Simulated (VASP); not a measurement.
# Bi (Fd-3m) in VASP: single point with LDA

Aim: the single point of Bi with LDA.

Program: VASP 6.6.1. These are calculated values, not measurements. Logs are shortened: lines on timing, memory, paths and dates and some standing lists are left out, and cuts for length are marked.

## 1. The cell of the first run

It takes space group Fd-3m (No. 227, cubic). The conventional cell has a = 5.329 Å, b = 5.329 Å, c = 5.329 Å, α = 90.00°, β = 90.00°, γ = 90.00°. Bi (site symmetry -43m) has 4 Bi at 2.31 Å within 3.0 Å.

This isn't the form of Bi at room conditions, which is rhombohedral.

## 2. Single point, LDA

INCAR reads:

```
PREC = Accurate
ENCUT = 500
EDIFF = 1E-6
ISMEAR = -1
SIGMA = 0.08
LREAL = False
LASPH = True
NELM = 120
ALGO = Normal
ISIF = 2
LWAVE = False
LCHARG = False
NBANDS = 22
GGA_COMPAT = False
```

KPOINTS reads:

```
Automatic mesh
0
Gamma
  12 12 12
```

POSCAR reads:

```
Bi
1.0
    0.0000000000      2.6643204320      2.6643204320
    2.6643204320      0.0000000000      2.6643204320
    2.6643204320      2.6643204320      0.0000000000
Bi
2
Direct
   -0.1250000000     -0.1250000000     -0.1250000000
    0.1250000000      0.1250000000      0.1250000000
```

Potentials or basis: VASP PAW LDA potentials, release 64 (Bi_d).

Started as:

```console
> cat potpaw_LDA.64/Bi_d/POTCAR > POTCAR
> mpirun -np 1 vasp_std > vasp.out
```

OUTCAR:

```text
PREC = Accurate
   ENCUT = 500
   EDIFF = 1E-6
   ISMEAR = -1
   LREAL = False
   LASPH = True
   NELM = 120
   ISIF = 2

 ion  position               nearest neighbor table
   1  0.875  0.875  0.875-   2 2.31   2 2.31   2 2.31   2 2.31
   2  0.125  0.125  0.125-   1 2.31   1 2.31   1 2.31   1 2.31

  LATTYP: Found a face centered cubic cell.
 ALAT       =     5.3286408640

  Lattice vectors:

 A1 = (   0.0000000000,   2.6643204320,   2.6643204320)
 A2 = (   2.6643204320,   0.0000000000,   2.6643204320)
 A3 = (   2.6643204320,   2.6643204320,   0.0000000000)

Analysis of symmetry for initial positions (statically):
=====================================================================
 Subroutine PRICEL returns:
 Original cell was already a primitive cell.

 Routine SETGRP: Setting up the symmetry group for a
 face centered cubic supercell.

 Subroutine GETGRP returns: Found 48 space group operations
 (whereof 12 operations were pure point group operations)
 out of a pool of 48 trial point group operations.

The static configuration has the point symmetry D_3d.
 The point group associated with its full space group is O_h .

Analysis of symmetry for dynamics (positions and initial velocities):
=====================================================================
 Subroutine PRICEL returns:
 Original cell was already a primitive cell.

 Routine SETGRP: Setting up the symmetry group for a
 face centered cubic supercell.

 Subroutine GETGRP returns: Found 48 space group operations
 (whereof 12 operations were pure point group operations)
 out of a pool of 48 trial point group operations.

The dynamic configuration has the point symmetry D_3d.
 The point group associated with its full space group is O_h .

 Subroutine INISYM returns: Found 48 space group operations
 (whereof 12 operations are pure point group operations),
 and found     1 'primitive' translations

----------------------------------------------------------------------------------------

                                     Primitive cell

  volume of cell :      37.8259

  direct lattice vectors                    reciprocal lattice vectors
     0.000000000  2.664320432  2.664320432    -0.187665115  0.187665115  0.187665115
     2.664320432  0.000000000  2.664320432     0.187665115 -0.187665115  0.187665115
     2.664320432  2.664320432  0.000000000     0.187665115  0.187665115 -0.187665115

  length of vectors
     3.767918089  3.767918089  3.767918089     0.325045514  0.325045514  0.325045514

  position of ions in fractional coordinates (direct lattice)
     0.875000000  0.875000000  0.875000000
     0.125000000  0.125000000  0.125000000

  ion indices of the primitive-cell ions
   primitive index   ion index
                 1           1
                 2           2

----------------------------------------------------------------------------------------

 KPOINTS: Automatic mesh

Automatic generation of k-mesh.
 Grid dimensions read from file:
 generate k-points for:   12   12   12

 Generating k-lattice:

  Cartesian coordinates                     Fractional coordinates (reciprocal lattice)
    -0.015638760  0.015638760  0.015638760     0.083333333  0.000000000  0.000000000
     0.015638760 -0.015638760  0.015638760     0.000000000  0.083333333  0.000000000
     0.015638760  0.015638760 -0.015638760     0.000000000  0.000000000  0.083333333

  Length of vectors
     0.027087126  0.027087126  0.027087126

  Shift w.r.t. Gamma in fractional coordinates (k-lattice)
     0.000000000  0.000000000  0.000000000

 Subroutine IBZKPT returns following result:
 ===========================================

 Found     72 irreducible k-points:

 Following reciprocal coordinates:
            Coordinates               Weight
  0.000000  0.000000  0.000000      1.000000
  0.083333  0.000000  0.000000      8.000000
  0.166667  0.000000  0.000000      8.000000
  0.250000  0.000000  0.000000      8.000000
  0.333333  0.000000  0.000000      8.000000
  0.416667  0.000000  0.000000      8.000000
[... 16 lines left out ...]
  0.500000  0.166667  0.000000     24.000000
 -0.416667  0.166667  0.000000     24.000000
 [... further k-points ...]
   k-points           NKPTS =     72   k-points in BZ     NKDIM =     72   number of bands    NBANDS=     22
   number of dos      NEDOS =    301   number of ions     NIONS =      2
   total plane-waves  NPLWV =  21952
   dimension x,y,z NGX =    28 NGY =   28 NGZ =   28
   dimension x,y,z NGXF=    56 NGYF=   56 NGZF=   56
   ions per type =               2
   NGX,Y,Z   is equivalent  to a cutoff of  12.35, 12.35, 12.35 a.u.
   NGXF,Y,Z  is equivalent  to a cutoff of  24.71, 24.71, 24.71 a.u.
 SYSTEM =  unknown system
   PREC   = accura    normal or accurate (medium, high low for compatibility)
   ISTART =      0    job   : 0-new  1-cont  2-samecut
   ICHARG =      2    charge: 1-file 2-atom 10-const
   ISPIN  =      1    spin polarized calculation?
   LNONCOLLINEAR =      F non collinear calculations
   LSORBIT =      F    spin-orbit coupling
   LASPH  =      T    aspherical Exc in radial PAW
   ENCUT  =  500.0 eV  36.75 Ry    6.06 a.u.   6.87  6.87  6.87*2*pi/ulx,y,z
   NELM   =    120;   NELMIN=  2; NELMDL= -5     # of ELM steps
   EDIFF  = 0.1E-05   stopping-criterion for ELM
   LREAL  =      F    real-space projection
   EDIFFG = 0.1E-04   stopping-criterion for IOM
   NSW    =      0    number of steps for IOM
   IBRION =     -1    ionic relax: 0-MD 1-quasi-New 2-CG
   NFREE  =      0    steps in history (QN), initial steepest desc. (CG)
   ISIF   =      2    stress and relaxation
   ISYM   =      2    0-nonsym 1-usesym 2-fastsym
   POTIM  = 0.5000    time-step for ionic-motion
   TEBEG  =    0.0;   TEEND  =   0.0 temperature during run
   PSTRESS=    0.0 pullay stress
   NELECT =      30.0000    total number of electrons
   NUPDOWN=      -1.0000    fix difference up-down
   EMIN   =  10.00;   EMAX   =-10.00  energy-range for DOS
   EFERMI =   0.00;   METHOD = LEGACY
   ISMEAR =    -1;   SIGMA  =   0.08  broadening in eV -4-tet -1-fermi 0-gaus
   EFERMI_NEDOS =   21; number of points for ismear=-14 and -15
   IALGO  =     38    algorithm
   IMIX   =      4    mixing-type and parameters
     AMIX     =   0.40;   BMIX     =  1.00
     AMIX_MAG =   1.60;   BMIX_MAG =  1.00
  volume/ion in A,a.u.               =      18.91       127.63
  Fermi-wavevector in a.u.,A,eV,Ry     =   1.515370  2.863635 31.243703  2.296347
  Thomas-Fermi vector in A             =   2.624903
   LORBIT       =      0    0 simple, 1 ext, 2 COOP (PROOUT), +10 PAW based schemes
   GGA     = CA    functional components
   LHFCALC =     F    Hartree Fock is set to
   AEXX    =    0.0000 exact exchange contribution
   IVDW    =     0    specifies the selected vdW correction
   LEPSILON=     F    determine dielectric tensor
   LRPA    =     F    only Hartree local field effects (RPA)
 non-spin polarized calculation
  energy-cutoff  :      500.00
  volume of cell :       37.83
 maximum number of plane-waves:       982
   NGX = 13   NGY = 13   NGZ = 13

 number of electron      29.9999985 magnetization

 Free energy of the ion-electron system (eV)
  ---------------------------------------------------
  ext. energy  EPLUGINS =         0.00000000
  ---------------------------------------------------
  free energy    TOTEN  =         6.36201561 eV

  energy without entropy =        6.37907024  energy(sigma->0) =        6.37054292

 E-fermi :  17.0026     XC(G=0): -12.8199

 val. band max:       16.9810058365   @ k =   0.5000   0.3333   0.0000
 cond. band min:      17.0460423959   @ k =  -0.2500   0.2500   0.0833
 fundamental gap:      0.0650365594
 Fermi energy:        17.0026295639

 k-point     1 :       0.0000    0.0000    0.0000
  band No.  band energies     occupation
      1     -10.5672      2.00000
      2     -10.5672      2.00000
      3     -10.5672      2.00000
      4     -10.2603      2.00000
      5     -10.2603      2.00000
      6      -8.3598      2.00000
[... 14 lines left out ...]
     21      22.4762      0.00000
     22      22.4762      0.00000

 k-point     2 :       0.0833    0.0000    0.0000
  band No.  band energies     occupation
      1     -10.6063      2.00000
      2     -10.6063      2.00000
      3     -10.5646      2.00000
      4     -10.2048      2.00000
      5     -10.2048      2.00000
      6      -8.4009      2.00000
[... 14 lines left out ...]
     21      22.3852      0.00000
     22      22.3852      0.00000

 k-point     3 :       0.1667    0.0000    0.0000
  band No.  band energies     occupation
      1     -10.6723      2.00000
      2     -10.6723      2.00000
      3     -10.5576      2.00000
      4     -10.0968      2.00000
      5     -10.0968      2.00000
      6      -8.5069      2.00000
[... 14 lines left out ...]
     21      22.3134      0.00000
     22      23.0988      0.00000

 k-point     4 :       0.2500    0.0000    0.0000
  band No.  band energies     occupation
      1     -10.7223      2.00000
      2     -10.7223      2.00000
      3     -10.5481      2.00000
      4      -9.9977      2.00000
      5      -9.9977      2.00000
      6      -8.6401      2.00000
[... 14 lines left out ...]
     21      22.5955      0.00000
     22      25.7423      0.00000

 k-point     5 :       0.3333    0.0000    0.0000
  band No.  band energies     occupation
      1     -10.7493      2.00000
      2     -10.7493      2.00000
      3     -10.5387      2.00000
      4      -9.9340      2.00000
      5      -9.9340      2.00000
      6      -8.7635      2.00000
[... 417 lines left out ...]
 k-point    22 :       0.4167    0.1667    0.0000
  band No.  band energies     occupation
      1     -10.8826      2.00000
      2     -10.7575      2.00000
      3     -10.4763      2.00000
      4      -9.8364      2.00000
      5      -9.6660      2.00000
      6      -9.2044      2.00000
[... 14 lines left out ...]
     21      25.6618      0.00000
     22      28.6315      0.00000

 k-point    23 :       0.5000    0.1667    0.0000
  band No.  band energies     occupation
      1     -10.9140      2.00000
      2     -10.7890      2.00000
      3     -10.3992      2.00000
      4      -9.7586      2.00000
      5      -9.7072      2.00000
      6      -9.1760      2.00000
[... 14 lines left out ...]
     21      25.6673      0.00000
     22      29.1368      0.00000

 k-point    24 :      -0.4167    0.1667    0.0000
  band No.  band energies     occupation
      1     -10.9142      2.00000
      2     -10.8154      2.00000
      3     -10.3514      2.00000
      4      -9.7910      2.00000
      5      -9.6967      2.00000
      6      -9.1134      2.00000
[... 14 lines left out ...]
     21      24.4392      0.00000
     22      29.6034      0.00000

 [... further k-points ...]

------------------------ aborting loop because EDIFF is reached ----------------------------------------

  FORCE on cell =-STRESS in cart. coord.  units (eV):
  Direction    XX          YY          ZZ          XY          YZ          ZX
  --------------------------------------------------------------------------------------
  -------------------------------------------------------------------------------------
  Total       47.5781879     47.5781879     47.5781879     -0.0000000      0.0000000      0.0000000
  in kB     2015.2508739   2015.2508739   2015.2508739     -0.0000000      0.0000000      0.0000000
  external PRESSURE =    2015.2508739 kB  Pullay stress =       0.0000000 kB

 VOLUME and BASIS-vectors are now :
 -----------------------------------------------------------------------------
  energy-cutoff  :      500.00
  volume of cell :       37.83
      direct lattice vectors                 reciprocal lattice vectors
     0.000000000  2.664320432  2.664320432    -0.187665115  0.187665115  0.187665115
     2.664320432  0.000000000  2.664320432     0.187665115 -0.187665115  0.187665115
     2.664320432  2.664320432  0.000000000     0.187665115  0.187665115 -0.187665115

 POSITION                                       TOTAL-FORCE (eV/Angst)
 -----------------------------------------------------------------------------------
      4.66256      4.66256      4.66256         0.000000      0.000000      0.000000
      0.66608      0.66608      0.66608        -0.000000     -0.000000     -0.000000
 -----------------------------------------------------------------------------------
    total drift:                                0.000000     -0.000000     -0.000000

  FREE ENERGIE OF THE ION-ELECTRON SYSTEM (eV)
  ---------------------------------------------------
  free  energy   TOTEN  =         6.3620156070 eV

  energy  without entropy=        6.3790702352  energy(sigma->0) =        6.37054292
```

Wall time 48 s (1 thread of Intel Xeon 8481C, shared host); peak memory 0.17 GiB.

What came out:

```yaml
Free_energy: 6.3620 eV
Pressure: 201.5 GPa
Band_gap_on_the_k_mesh: zero (bands 15 and 16 overlap by 4.51 eV)
```

Caveat: the cell stands under pressure; spin-orbit coupling is left out, which moves the levels of the heavy elements.

The gap in the log of VASP goes by the Fermi energy; the results here count the filled bands.